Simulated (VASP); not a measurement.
# TaTlS2 (P1) in VASP: single point with r2SCAN

Aim: the single point of TaTlS2 with r2SCAN.

Program: VASP 6.6.1. These are calculated values, not measurements. Logs are shortened: lines on timing, memory, paths and dates and some standing lists are left out, and cuts for length are marked.

## (1) The cell of the first run

The typed cell holds 8 atoms: a = 6.198 Å, b = 6.316 Å, c = 6.313 Å, α = 103.93°, β = 119.40°, γ = 60.55°.

## (2) Single point, r2SCAN

File POSCAR:

```
TaTlS2
1.0
    0.0024671500     -0.0023864100      6.1984472700
    3.8918686700     -3.8888582500      3.1022694500
    3.8895440700      3.8890008000     -3.0991733000
Tl Ta S
2 2 4
Direct
    0.2559200000      0.9962720000      0.0069630000
    0.7491340000      0.0006860000      0.9936180000
    0.7572990000      0.4959160000      0.5014310000
    0.2532660000      0.5001530000      0.4979400000
    0.6618080000      0.4998020000      0.8251840000
    0.1541140000      0.1812960000      0.5023210000
    0.3431270000      0.4978240000      0.1819930000
    0.8582760000      0.8079900000      0.5080320000
```

File INCAR.step1:

```
  PREC = Accurate
  ENCUT = 520
  ISMEAR = -5
  SIGMA = 0.1
  LREAL = False
  LASPH = True
  NELM = 100
  LMAXMIX = 4
  NBANDS = 46
  GGA = PE
  ALGO = Normal
  EDIFF = 1E-4
  LWAVE = True
  LCHARG = False
```

File INCAR.step2:

```
  PREC = Accurate
  ENCUT = 520
  EDIFF = 1E-6
  ISMEAR = -1
  SIGMA = 0.1
  LREAL = False
  LASPH = True
  NELM = 100
  ALGO = Normal
  ISIF = 2
  LWAVE = False
  LCHARG = False
  LMAXMIX = 4
  METAGGA = R2SCAN
  LMIXTAU = True
  LORBIT = 11
  NBANDS = 46
  ISTART = 1
```

File KPOINTS:

```
Automatic mesh
0
Gamma
  4 3 3
```

Potentials or basis: VASP PAW PBE potentials, release 64 (Tl_d, Ta_pv, S).

Run with:

```sh
cat potpaw_PBE.64/Tl_d/POTCAR potpaw_PBE.64/Ta_pv/POTCAR potpaw_PBE.64/S/POTCAR > POTCAR
cp INCAR.step1 INCAR
mpirun -np 1 vasp_std > vasp.out
cp INCAR.step2 INCAR
mpirun -np 1 vasp_std > vasp.out
```

OUTCAR:

```text
PREC = Accurate
   ENCUT = 520
   EDIFF = 1E-6
   ISMEAR = -1
   LREAL = False
   LASPH = True
   NELM = 100
   ISIF = 2
   METAGGA = R2SCAN
   LORBIT = 11
   ISTART = 1

 ion  position               nearest neighbor table
   1  0.256  0.996  0.007-   2 3.09   2 3.11   5 3.29   7 3.29   8 3.30   7 3.31   6 3.32   6 3.32
                             5 3.33   8 3.35   3 3.87   4 3.87
   2  0.749  0.001  0.994-   1 3.09   1 3.11   5 3.28   8 3.28   6 3.30   5 3.31   7 3.31   6 3.32
                             7 3.33   8 3.38   4 3.87
   3  0.757  0.496  0.501-   6 2.28   8 2.33   7 2.36   5 2.38   4 3.10   4 3.10   1 3.87
   4  0.253  0.500  0.498-   8 2.28   7 2.31   5 2.35   6 2.39   3 3.10   3 3.10   2 3.87   1 3.87

   5  0.662  0.500  0.825-   4 2.35   3 2.38   2 3.28   1 3.29   2 3.31   1 3.33
   6  0.154  0.181  0.502-   3 2.28   4 2.39   2 3.30   1 3.32   1 3.32   2 3.32
   7  0.343  0.498  0.182-   4 2.31   3 2.36   1 3.29   1 3.31   2 3.31   2 3.33
   8  0.858  0.808  0.508-   4 2.28   3 2.33   2 3.28   1 3.30   1 3.35   2 3.38

  LATTYP: Found a triclinic cell.
 ALAT       =     6.3101842002
 B/A-ratio  =     1.7432423032
 C/A-ratio  =     1.0004937550
 COS(alpha) =     0.0001216656
 COS(beta)  =     0.2412038156
 COS(gamma) =     0.8710772250

  Lattice vectors:

 A1 = (  -3.8894015200,   3.8864718400,   3.0961778200)
 A2 = (  -7.7812701900,   7.7753300900,  -0.0060916300)
 A3 = (  -3.8895440700,  -3.8890008000,   3.0991733000)

Analysis of symmetry for initial positions (statically):
=====================================================================
 Subroutine PRICEL returns:
 Original cell was already a primitive cell.

 Routine SETGRP: Setting up the symmetry group for a
 triclinic supercell.

 Subroutine GETGRP returns: Found  1 space group operations
 (whereof  1 operations were pure point group operations)
 out of a pool of  2 trial point group operations.

The static configuration has the point symmetry C_1 .

Analysis of symmetry for dynamics (positions and initial velocities):
=====================================================================
 Subroutine PRICEL returns:
 Original cell was already a primitive cell.

 Routine SETGRP: Setting up the symmetry group for a
 triclinic supercell.

 Subroutine GETGRP returns: Found  1 space group operations
 (whereof  1 operations were pure point group operations)
 out of a pool of  2 trial point group operations.

The dynamic configuration has the point symmetry C_1 .

 Subroutine INISYM returns: Found  1 space group operations
 (whereof  1 operations are pure point group operations),
 and found     1 'primitive' translations

----------------------------------------------------------------------------------------

                                     Primitive cell

  volume of cell :     187.5159

  direct lattice vectors                    reciprocal lattice vectors
     0.002467150 -0.002386410  6.198447270    -0.000066569  0.128671718  0.161380292
     3.891868670 -3.888858250  3.102269450     0.128513765 -0.128611940 -0.000100668
     3.889544070  3.889000800 -3.099173300     0.128509013  0.128607189 -0.000001636

  length of vectors
     6.198448220  6.316164657  6.313299885     0.206397708  0.181815371  0.181808623

  position of ions in fractional coordinates (direct lattice)
     0.255920000  0.996272000  0.006963000
     0.749134000  0.000686000  0.993618000
     0.757299000  0.495916000  0.501431000
     0.253266000  0.500153000  0.497940000
     0.661808000  0.499802000  0.825184000
     0.154114000  0.181296000  0.502321000
     0.343127000  0.497824000  0.181993000
     0.858276000  0.807990000  0.508032000

  ion indices of the primitive-cell ions
   primitive index   ion index
                 1           1
                 2           2
                 3           3
                 4           4
                 5           5
                 6           6
                 7           7
                 8           8

----------------------------------------------------------------------------------------

 KPOINTS: Automatic mesh

Automatic generation of k-mesh.
 Grid dimensions read from file:
 generate k-points for:    4    3    3

 Generating k-lattice:

  Cartesian coordinates                     Fractional coordinates (reciprocal lattice)
    -0.000016642  0.032167929  0.040345073     0.250000000  0.000000000  0.000000000
     0.042837922 -0.042870647 -0.000033556     0.000000000  0.333333333 -0.000000000
     0.042836338  0.042869063 -0.000000545     0.000000000  0.000000000  0.333333333

  Length of vectors
     0.051599427  0.060605124  0.060602874

  Shift w.r.t. Gamma in fractional coordinates (k-lattice)
     0.000000000  0.000000000  0.000000000

 Subroutine IBZKPT returns following result:
 ===========================================

 Found     19 irreducible k-points:

 Following reciprocal coordinates:
            Coordinates               Weight
  0.000000  0.000000  0.000000      1.000000
  0.250000 -0.000000 -0.000000      2.000000
  0.500000 -0.000000 -0.000000      1.000000
 -0.000000  0.333333 -0.000000      2.000000
  0.250000  0.333333  0.000000      2.000000
  0.500000  0.333333  0.000000      2.000000
[... 11 lines left out ...]
  0.500000 -0.333333  0.333333      2.000000
 -0.250000 -0.333333  0.333333      2.000000
   k-points           NKPTS =     19   k-points in BZ     NKDIM =     19   number of bands    NBANDS=     46
   number of dos      NEDOS =    301   number of ions     NIONS =      8
   total plane-waves  NPLWV = 110592
   dimension x,y,z NGX =    48 NGY =   48 NGZ =   48
   dimension x,y,z NGXF=    96 NGYF=   96 NGZF=   96
   ions per type =               2   2   4
   NGX,Y,Z   is equivalent  to a cutoff of  12.87, 12.63, 12.64 a.u.
   NGXF,Y,Z  is equivalent  to a cutoff of  25.75, 25.27, 25.28 a.u.
 SYSTEM =  unknown system
   PREC   = accura    normal or accurate (medium, high low for compatibility)
   ISTART =      1    job   : 0-new  1-cont  2-samecut
   ICHARG =      0    charge: 1-file 2-atom 10-const
   ISPIN  =      1    spin polarized calculation?
   LNONCOLLINEAR =      F non collinear calculations
   LSORBIT =      F    spin-orbit coupling
   LASPH  =      T    aspherical Exc in radial PAW
   ENCUT  =  520.0 eV  38.22 Ry    6.18 a.u.  11.53 11.74 11.74*2*pi/ulx,y,z
   NELM   =    100;   NELMIN=  2; NELMDL=  0     # of ELM steps
   EDIFF  = 0.1E-05   stopping-criterion for ELM
   LREAL  =      F    real-space projection
   EDIFFG = 0.1E-04   stopping-criterion for IOM
   NSW    =      0    number of steps for IOM
   IBRION =     -1    ionic relax: 0-MD 1-quasi-New 2-CG
   NFREE  =      0    steps in history (QN), initial steepest desc. (CG)
   ISIF   =      2    stress and relaxation
   ISYM   =      2    0-nonsym 1-usesym 2-fastsym
   POTIM  = 0.5000    time-step for ionic-motion
   TEBEG  =    0.0;   TEEND  =   0.0 temperature during run
   PSTRESS=    0.0 pullay stress
   NELECT =      72.0000    total number of electrons
   NUPDOWN=      -1.0000    fix difference up-down
   EMIN   =  10.00;   EMAX   =-10.00  energy-range for DOS
   EFERMI =   0.00;   METHOD = LEGACY
   ISMEAR =    -1;   SIGMA  =   0.10  broadening in eV -4-tet -1-fermi 0-gaus
   EFERMI_NEDOS =   21; number of points for ismear=-14 and -15
   IALGO  =     38    algorithm
   IMIX   =      4    mixing-type and parameters
     AMIX     =   0.40;   BMIX     =  1.00
     AMIX_MAG =   1.60;   BMIX_MAG =  1.00
  volume/ion in A,a.u.               =      23.44       158.18
  Fermi-wavevector in a.u.,A,eV,Ry     =   1.189889  2.248563 19.263604  1.415835
  Thomas-Fermi vector in A             =   2.325986
   LORBIT       =     11    0 simple, 1 ext, 2 COOP (PROOUT), +10 PAW based schemes
   METAGGA = R2SCAN    functional components
   LHFCALC =     F    Hartree Fock is set to
   AEXX    =    0.0000 exact exchange contribution
   IVDW    =     0    specifies the selected vdW correction
   LEPSILON=     F    determine dielectric tensor
   LRPA    =     F    only Hartree local field effects (RPA)
 non-spin polarized calculation
  energy-cutoff  :      520.00
  volume of cell :      187.52
 maximum number of plane-waves:      5111
 NGX is ok and might be reduce to    48
   NGX = 23   NGY = 23   NGZ = 23

 number of electron      72.0000000 magnetization

 Free energy of the ion-electron system (eV)
  ---------------------------------------------------
  ext. energy  EPLUGINS =         0.00000000
  ---------------------------------------------------
  free energy    TOTEN  =      -240.53816584 eV

  energy without entropy =     -240.35725683  energy(sigma->0) =     -240.44771133

 E-fermi :   5.5737     XC(G=0): -10.5119

 val. band max:        5.5474600920   @ k =  -0.2500  -0.3333   0.3333
 cond. band min:       5.5798647944   @ k =  -0.2500   0.3333   0.0000
 fundamental gap:      0.0324047024
 Fermi energy:         5.5737489611

 k-point     1 :       0.0000    0.0000    0.0000
  band No.  band energies     occupation
      1     -30.9726      2.00000
      2     -30.7567      2.00000
      3     -30.7331      2.00000
      4     -30.6845      2.00000
      5     -30.6660      2.00000
      6     -30.4888      2.00000
[... 38 lines left out ...]
     45       9.2184      0.00000
     46       9.3219      0.00000
[... 841 lines left out ...]
      6     -30.5616      2.00000
[... 38 lines left out ...]
     45       8.8656      0.00000
     46       9.0637      0.00000

------------------------ aborting loop because EDIFF is reached ----------------------------------------

  FORCE on cell =-STRESS in cart. coord.  units (eV):
  Direction    XX          YY          ZZ          XY          YZ          ZX
  --------------------------------------------------------------------------------------
  -------------------------------------------------------------------------------------
  Total        5.0767794      4.9335452      5.8778251     -1.4083888      1.4081335     -1.8059744
  in kB       43.3771328     42.1533079     50.2214457    -12.0335870     12.0314064    -15.4306469
  external PRESSURE =      45.2506288 kB  Pullay stress =       0.0000000 kB

 VOLUME and BASIS-vectors are now :
 -----------------------------------------------------------------------------
  energy-cutoff  :      520.00
  volume of cell :      187.52
      direct lattice vectors                 reciprocal lattice vectors
     0.002467150 -0.002386410  6.198447270    -0.000066569  0.128671718  0.161380292
     3.891868670 -3.888858250  3.102269450     0.128513765 -0.128611940 -0.000100668
     3.889544070  3.889000800 -3.099173300     0.128509013  0.128607189 -0.000001636

 POSITION                                       TOTAL-FORCE (eV/Angst)
 -----------------------------------------------------------------------------------
      3.90507     -3.84789      4.65543         0.045451      0.030221      0.070570
      3.86924      3.85973      1.56620        -0.003266      0.003694     -0.058724
      3.88225      0.01971      4.67852         0.589384     -0.187173     -0.956341
      3.88391     -0.00914      1.57826        -0.399845      1.161715      0.154286
      5.15639      1.26390      3.09531        -0.033903     -0.018100      0.151269
      2.65976      1.24812     -0.03908        -0.716530      0.633173      0.789643
      2.64618     -1.22901      3.10721        -0.470685     -0.495186      0.317498
      5.12272     -1.16847      6.25210         0.989393     -1.128345     -0.468200
 -----------------------------------------------------------------------------------
    total drift:                               -0.000115     -0.000214     -0.000170

  FREE ENERGIE OF THE ION-ELECTRON SYSTEM (eV)
  ---------------------------------------------------
  free  energy   TOTEN  =      -240.5381658387 eV

  energy  without entropy=     -240.3572568287  energy(sigma->0) =     -240.44771133

 total charge

# of ion       s       p       d       tot
------------------------------------------
    1        1.284   0.219   9.659  11.161
    2        1.284   0.219   9.659  11.161
    3        0.337   6.179   2.478   8.994
    4        0.338   6.181   2.481   9.001
    5        1.334   2.417   0.000   3.751
    6        1.335   2.436   0.000   3.771
    7        1.335   2.432   0.000   3.767
    8        1.335   2.447   0.000   3.782
--------------------------------------------------
tot          8.582  22.529  24.277  55.389
```

Wall time 4.7 min (1 thread of Intel Xeon 6975P-C (Granite Rapids), shared host); peak memory 0.44 GiB.

What came out:

| Item | Value |
| --- | --- |
| Free energy | -240.5382 eV |
| Pressure | 4.5 GPa |
| Largest force | 1.572 eV/Å |
| Band gap on the k mesh | zero (band 36 reaches 5.71 eV, above the bottom of band 37 at 5.48 eV) |
| Valence electrons inside the program's atomic spheres | Tl 11.16; Ta 8.99, 9.00; S 3.75, 3.77, 3.78 |

Forces on the atoms (eV/Å):
```
Tl   0.045  0.030  0.071
Tl  -0.003  0.004 -0.059
Ta   0.589 -0.187 -0.956
Ta  -0.400  1.162  0.154
S   -0.034 -0.018  0.151
S   -0.717  0.633  0.790
S   -0.471 -0.495  0.317
S    0.989 -1.128 -0.468
```

Levels at points of the mesh, in eV from the Fermi level:
```tsv
k point	band 33	band 34	band 35	band 36	band 37	band 38	band 39	band 40
(0.00, 0.00, 0.00)	-4.00	-3.97	-0.10	0.13	0.62	0.86	0.89	1.19
(0.50, 0.00, 0.00)	-3.17	-3.15	-0.20	-0.16	1.03	1.08	1.23	1.28
```

Caveat: the k points lie up to 0.38 Å⁻¹ apart; the PAW data sets were made with another functional, which shifts forces and pressure a little; spin-orbit coupling is left out, which moves the levels of the heavy elements; tetrahedron occupations give inexact forces and stress in metals.
